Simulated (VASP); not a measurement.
# LiF (Fm-3m) in VASP: further runs

Runs on LiF. Level: LDA. Tasks: single point, relaxation of cell and atoms.

All numbers are computed with VASP 6.6.1; they aren't measurements. Logs are shortened: lines on timing, memory, paths and dates and some standing lists are left out, and cuts for length are marked.

### Step 1. The cell of the first run

The structure is cubic, space group Fm-3m (No. 225). The conventional cell has a = 3.907 Å, b = 3.907 Å, c = 3.907 Å, α = 90.00°, β = 90.00°, γ = 90.00°. Li (site symmetry m-3m) has 6 F at 1.95 Å within 2.6 Å. F (site symmetry m-3m) has 6 Li at 1.95 Å within 2.6 Å.

### Step 2. Single point, LDA

Input file INCAR:

```
  PREC = Accurate
  ENCUT = 750
  EDIFF = 1E-6
  ISMEAR = 0
  SIGMA = 0.02
  LREAL = False
  LASPH = True
  NELM = 120
  ALGO = Normal
  ISIF = 2
  LWAVE = False
  LCHARG = False
  GGA = CA
  NBANDS = 12
  GGA_COMPAT = False
```

Input file KPOINTS:

```
Automatic mesh
0
Gamma
  10 10 10
```

Input file POSCAR:

```
LiF
1.0
    0.0000000000      1.9537008176      1.9537008176
    1.9537008176      0.0000000000      1.9537008176
    1.9537008176      1.9537008176      0.0000000000
Li F
1 1
Direct
    0.0000000000      0.0000000000      0.0000000000
    0.5000000000      0.5000000000      0.5000000000
```

Potentials or basis: VASP PAW LDA potentials, release 64 (Li_sv, F).

Started as:

```bash
cat potpaw_LDA.64/Li_sv/POTCAR potpaw_LDA.64/F/POTCAR > POTCAR
mpirun -np 1 vasp_std > vasp.out
```

OUTCAR:

```text
PREC = Accurate
   ENCUT = 750
   EDIFF = 1E-6
   ISMEAR = 0
   LREAL = False
   LASPH = True
   NELM = 120
   ISIF = 2
   GGA = CA

 ion  position               nearest neighbor table
   1  0.000  0.000  0.000-   2 1.95   2 1.95   2 1.95   2 1.95   2 1.95   2 1.95
   2  0.500  0.500  0.500-   1 1.95   1 1.95   1 1.95   1 1.95   1 1.95   1 1.95

  LATTYP: Found a face centered cubic cell.
 ALAT       =     3.9074016352

  Lattice vectors:

 A1 = (   0.0000000000,   1.9537008176,   1.9537008176)
 A2 = (   1.9537008176,   0.0000000000,   1.9537008176)
 A3 = (   1.9537008176,   1.9537008176,   0.0000000000)

Analysis of symmetry for initial positions (statically):
=====================================================================
 Subroutine PRICEL returns:
 Original cell was already a primitive cell.

 Routine SETGRP: Setting up the symmetry group for a
 face centered cubic supercell.

 Subroutine GETGRP returns: Found 48 space group operations
 (whereof 48 operations were pure point group operations)
 out of a pool of 48 trial point group operations.

The static configuration has the point symmetry O_h .

Analysis of symmetry for dynamics (positions and initial velocities):
=====================================================================
 Subroutine PRICEL returns:
 Original cell was already a primitive cell.

 Routine SETGRP: Setting up the symmetry group for a
 face centered cubic supercell.

 Subroutine GETGRP returns: Found 48 space group operations
 (whereof 48 operations were pure point group operations)
 out of a pool of 48 trial point group operations.

The dynamic configuration has the point symmetry O_h .

 Subroutine INISYM returns: Found 48 space group operations
 (whereof 48 operations are pure point group operations),
 and found     1 'primitive' translations

----------------------------------------------------------------------------------------

                                     Primitive cell

  volume of cell :      14.9143

  direct lattice vectors                    reciprocal lattice vectors
     0.000000000  1.953700818  1.953700818    -0.255924549  0.255924549  0.255924549
     1.953700818  0.000000000  1.953700818     0.255924549 -0.255924549  0.255924549
     1.953700818  1.953700818  0.000000000     0.255924549  0.255924549 -0.255924549

  length of vectors
     2.762950193  2.762950193  2.762950193     0.443274321  0.443274321  0.443274321

  position of ions in fractional coordinates (direct lattice)
     0.000000000  0.000000000  0.000000000
     0.500000000  0.500000000  0.500000000

  ion indices of the primitive-cell ions
   primitive index   ion index
                 1           1
                 2           2

----------------------------------------------------------------------------------------

 KPOINTS: Automatic mesh

Automatic generation of k-mesh.
 Grid dimensions read from file:
 generate k-points for:   10   10   10

 Generating k-lattice:

  Cartesian coordinates                     Fractional coordinates (reciprocal lattice)
    -0.025592455  0.025592455  0.025592455     0.100000000  0.000000000  0.000000000
     0.025592455 -0.025592455  0.025592455     0.000000000  0.100000000  0.000000000
     0.025592455  0.025592455 -0.025592455     0.000000000  0.000000000  0.100000000

  Length of vectors
     0.044327432  0.044327432  0.044327432

  Shift w.r.t. Gamma in fractional coordinates (k-lattice)
     0.000000000  0.000000000  0.000000000

 Subroutine IBZKPT returns following result:
 ===========================================

 Found     47 irreducible k-points:

 Following reciprocal coordinates:
            Coordinates               Weight
  0.000000  0.000000  0.000000      1.000000
  0.100000  0.000000  0.000000      8.000000
  0.200000  0.000000  0.000000      8.000000
  0.300000  0.000000  0.000000      8.000000
  0.400000  0.000000  0.000000      8.000000
  0.500000  0.000000  0.000000      4.000000
[... 16 lines left out ...]
  0.300000  0.300000  0.000000      6.000000
  0.400000  0.300000  0.000000     24.000000
 [... further k-points ...]
   k-points           NKPTS =     47   k-points in BZ     NKDIM =     47   number of bands    NBANDS=     12
   number of dos      NEDOS =    301   number of ions     NIONS =      2
   total plane-waves  NPLWV =  21952
   dimension x,y,z NGX =    28 NGY =   28 NGZ =   28
   dimension x,y,z NGXF=    56 NGYF=   56 NGZF=   56
   ions per type =               1   1
   NGX,Y,Z   is equivalent  to a cutoff of  16.85, 16.85, 16.85 a.u.
   NGXF,Y,Z  is equivalent  to a cutoff of  33.70, 33.70, 33.70 a.u.
 SYSTEM =  unknown system
   PREC   = accura    normal or accurate (medium, high low for compatibility)
   ISTART =      0    job   : 0-new  1-cont  2-samecut
   ICHARG =      2    charge: 1-file 2-atom 10-const
   ISPIN  =      1    spin polarized calculation?
   LNONCOLLINEAR =      F non collinear calculations
   LSORBIT =      F    spin-orbit coupling
   LASPH  =      T    aspherical Exc in radial PAW
   ENCUT  =  750.0 eV  55.12 Ry    7.42 a.u.   6.17  6.17  6.17*2*pi/ulx,y,z
   NELM   =    120;   NELMIN=  2; NELMDL= -5     # of ELM steps
   EDIFF  = 0.1E-05   stopping-criterion for ELM
   LREAL  =      F    real-space projection
[... 7 lines left out ...]
   TEBEG  =    0.0;   TEEND  =   0.0 temperature during run
   PSTRESS=    0.0 pullay stress
   NELECT =      10.0000    total number of electrons
   NUPDOWN=      -1.0000    fix difference up-down
   EMIN   =  10.00;   EMAX   =-10.00  energy-range for DOS
   EFERMI =   0.00;   METHOD = LEGACY
   ISMEAR =     0;   SIGMA  =   0.02  broadening in eV -4-tet -1-fermi 0-gaus
   EFERMI_NEDOS =   21; number of points for ismear=-14 and -15
   IALGO  =     38    algorithm
   IMIX   =      4    mixing-type and parameters
     AMIX     =   0.40;   BMIX     =  1.00
     AMIX_MAG =   1.60;   BMIX_MAG =  1.00
  volume/ion in A,a.u.               =       7.46        50.32
  Fermi-wavevector in a.u.,A,eV,Ry     =   1.432870  2.707732 27.934343  2.053116
  Thomas-Fermi vector in A             =   2.552450
   LORBIT       =      0    0 simple, 1 ext, 2 COOP (PROOUT), +10 PAW based schemes
   GGA     = CA    functional components
   LHFCALC =     F    Hartree Fock is set to
   AEXX    =    0.0000 exact exchange contribution
   IVDW    =     0    specifies the selected vdW correction
   LEPSILON=     F    determine dielectric tensor
   LRPA    =     F    only Hartree local field effects (RPA)
 non-spin polarized calculation
 Gauss-broadening in eV      SIGMA  =   0.02
  energy-cutoff  :      750.00
  volume of cell :       14.91
 maximum number of plane-waves:       725
 NGX is ok and might be reduce to    28

 number of electron      10.0000000 magnetization

 number of electron       9.9999997 magnetization

 Free energy of the ion-electron system (eV)
  ---------------------------------------------------
  ext. energy  EPLUGINS =         0.00000000
  ---------------------------------------------------
  free energy    TOTEN  =       -10.50683166 eV

  energy without entropy =      -10.50683166  energy(sigma->0) =      -10.50683166

 E-fermi :  -0.5844     XC(G=0): -11.1312

 val. band max:       -0.7120669957   @ k =   0.0000   0.0000   0.0000
 cond. band min:       8.9801456738   @ k =   0.0000   0.0000   0.0000
 fundamental gap:      9.6922126695
 Fermi energy:        -0.5843870115

 k-point     1 :       0.0000    0.0000    0.0000
  band No.  band energies     occupation
      1     -40.2868      2.00000
      2     -20.5422      2.00000
      3      -0.7121      2.00000
      4      -0.7121      2.00000
      5      -0.7121      2.00000
      6       8.9801      0.00000
      7      23.9426      0.00000
      8      23.9426      0.00000
      9      23.9426      0.00000
     10      24.1041      0.00000
     11      24.1041      0.00000
     12      24.1041      0.00000

 k-point     2 :       0.1000    0.0000    0.0000
  band No.  band energies     occupation
      1     -40.2771      2.00000
      2     -20.4968      2.00000
      3      -1.0350      2.00000
      4      -0.7387      2.00000
      5      -0.7387      2.00000
      6       9.2606      0.00000
      7      20.9865      0.00000
      8      22.5351      0.00000
      9      22.5351      0.00000
     10      25.2580      0.00000
     11      25.2580      0.00000
     12      25.3908      0.00000

 k-point     3 :       0.2000    0.0000    0.0000
  band No.  band energies     occupation
      1     -40.2517      2.00000
      2     -20.3743      2.00000
      3      -1.8146      2.00000
      4      -0.8072      2.00000
      5      -0.8072      2.00000
      6       9.8437      0.00000
      7      18.4651      0.00000
      8      20.9289      0.00000
      9      20.9289      0.00000
     10      26.4656      0.00000
     11      26.6828      0.00000
     12      26.6828      0.00000
[... 286 lines left out ...]
 k-point    23 :       0.3000    0.3000    0.0000
  band No.  band energies     occupation
      1     -40.2019      2.00000
      2     -20.0298      2.00000
      3      -2.9037      2.00000
      4      -1.4959      2.00000
      5      -1.4959      2.00000
      6      12.1243      0.00000
      7      17.2931      0.00000
      8      18.8630      0.00000
      9      20.2396      0.00000
     10      20.2396      0.00000
     11      35.0611      0.00000
     12      35.6364      0.00000

 k-point    24 :       0.4000    0.3000    0.0000
  band No.  band energies     occupation
      1     -40.1832      2.00000
      2     -19.8884      2.00000
      3      -3.4050      2.00000
      4      -1.7429      2.00000
      5      -1.6110      2.00000
      6      12.9025      0.00000
      7      16.1964      0.00000
      8      18.4143      0.00000
      9      19.9843      0.00000
     10      21.0788      0.00000
     11      35.0260      0.00000
     12      35.4588      0.00000

 [... further k-points ...]

------------------------ aborting loop because EDIFF is reached ----------------------------------------

  FORCE on cell =-STRESS in cart. coord.  units (eV):
  Direction    XX          YY          ZZ          XY          YZ          ZX
  --------------------------------------------------------------------------------------
  -------------------------------------------------------------------------------------
  Total       -0.0396983     -0.0396983     -0.0396983      0.0000000      0.0000000      0.0000000
  in kB       -4.2646033     -4.2646033     -4.2646033      0.0000000      0.0000000      0.0000000
  external PRESSURE =      -4.2646033 kB  Pullay stress =       0.0000000 kB

 VOLUME and BASIS-vectors are now :
 -----------------------------------------------------------------------------
  energy-cutoff  :      750.00
  volume of cell :       14.91
      direct lattice vectors                 reciprocal lattice vectors
     0.000000000  1.953700818  1.953700818    -0.255924549  0.255924549  0.255924549
     1.953700818  0.000000000  1.953700818     0.255924549 -0.255924549  0.255924549
     1.953700818  1.953700818  0.000000000     0.255924549  0.255924549 -0.255924549

 POSITION                                       TOTAL-FORCE (eV/Angst)
 -----------------------------------------------------------------------------------
      0.00000      0.00000      0.00000         0.000000     -0.000000     -0.000000
      1.95370      1.95370      1.95370        -0.000000      0.000000      0.000000
 -----------------------------------------------------------------------------------
    total drift:                                0.000000      0.000000      0.000000

  FREE ENERGIE OF THE ION-ELECTRON SYSTEM (eV)
  ---------------------------------------------------
  free  energy   TOTEN  =       -10.5068316588 eV

  energy  without entropy=      -10.5068316588  energy(sigma->0) =      -10.50683166
```

Run time: 12 s. Hardware: 1 thread of Intel Xeon 8481C, shared host; peak memory 0.14 GiB.

Results:

```yaml
Free_energy: -10.5068 eV
Pressure: -0.4 GPa
Band_gap_on_the_k_mesh: 9.69 eV
```

Levels at points of the mesh, in eV from the valence-band top:
```csv
k point,band 2,band 3,band 4,band 5,band 6,band 7,band 8,band 9
"(0.00, 0.00, 0.00)",-19.83,0.00,0.00,0.00,9.69,24.65,24.65,24.65
"(0.50, 0.00, 0.00)",-19.31,-2.87,-0.26,-0.26,10.86,17.47,19.13,19.13
"(0.50, 0.50, 0.00)",-18.95,-3.54,-1.18,-1.18,15.29,16.45,18.26,20.84
```

A k mesh can miss the band edges.

### Step 3. Relaxation of cell and atoms, LDA

This run uses another cell than the first one, of 8.12 Å³/atom.

Input file INCAR:

```
SYSTEM = LiF
ALGO     = Normal         ! electronic algorithm
EDIFF    = 1E-7           ! SCF threshold, eV
EDIFFG   = -0.002         ! ionic threshold
ENCUT    = 750            ! plane-wave cutoff, eV
GGA      = CA             ! functional
GGA_COMPAT= .FALSE.      
IBRION   = 2              ! ionic algorithm
ISIF     = 3              ! what is computed and relaxed
ISMEAR   = 0              ! smearing method
LASPH    = .TRUE.         ! aspherical terms in the spheres
LCHARG   = .FALSE.        ! write CHGCAR
LREAL    = .FALSE.        ! projectors in reciprocal space
LWAVE    = .FALSE.        ! write WAVECAR
NELM     = 120            ! most SCF steps
NELMIN   = 4            
NSW      = 100            ! ionic steps
PREC     = Accurate       ! precision mode
SIGMA    = 0.02           ! smearing width, eV
```

Input file KPOINTS:

```
k-points
0
G
  10 10 10
  0 0 0
```

Input file POSCAR:

```
LiF
1.0
    0.0000000000      2.0100000000      2.0100000000
    2.0100000000      0.0000000000      2.0100000000
    2.0100000000      2.0100000000      0.0000000000
Li F
1 1
Direct
    0.0000000000      0.0000000000      0.0000000000
    0.5000000000      0.5000000000      0.5000000000
```

Potentials or basis: VASP PAW LDA potentials, release 64 (Li_sv, F).

Started as:

```bash
cat potpaw_LDA.64/Li_sv/POTCAR potpaw_LDA.64/F/POTCAR > POTCAR
mpirun -np 1 vasp_std > vasp.out
```

Wall time 27 s (1 thread of Intel Xeon 8481C, shared host); peak memory 0.14 GiB.

The run converged. Its results:

```yaml
Free_energy: -10.5106 eV
Relaxed_volume: 7.44 Å³/atom
Relaxed_cell: a = 2.761 Å, b = 2.761 Å, c = 2.761 Å, α = 60.00°, β = 60.00°, γ = 60.00°
Space_group_after_relaxing_to_0.1_Å: Fm-3m (No. 225)
Energy_gained_by_relaxing: 15.2 meV/atom
Ionic_steps: 4
Pressure_after_relaxing: 0.0 GPa
Band_gap_on_the_k_mesh: 9.72 eV
```

Step by step:
| step | energy change (eV) | largest force (eV/Å) | pressure (GPa) | volume (Å³) |
| --- | --- | --- | --- | --- |
| 1 | 0.0000 | 0.0000 | -6.63 | 16.24 |
| 2 | -0.0242 | 0.0000 | -3.23 | 15.46 |
| 3 | -0.0303 | 0.0000 | -0.23 | 14.92 |
| 4 | -0.0303 | 0.0000 | 0.00 | 14.88 |

Final structure:
```
Li F
1.0
     0.00000    1.95203    1.95203
     1.95203    0.00000    1.95203
     1.95203    1.95203    0.00000
Li F
1 1
Direct
  0.00000 0.00000 0.00000
  0.50000 0.50000 0.50000
```

Levels at points of the mesh, in eV from the valence-band top:
```
           k point  band 2  band 3  band 4  band 5  band 6  band 7  band 8  band 9
(0.00, 0.00, 0.00)  -19.84    0.00    0.00    0.00    9.72   24.69   24.69   24.69
(0.50, 0.00, 0.00)  -19.32   -2.88   -0.27   -0.27   10.87   17.50   19.15   19.15
(0.50, 0.50, 0.00)  -18.95   -3.55   -1.18   -1.18   15.32   16.47   18.29   20.87
```

A k mesh can miss the band edges.
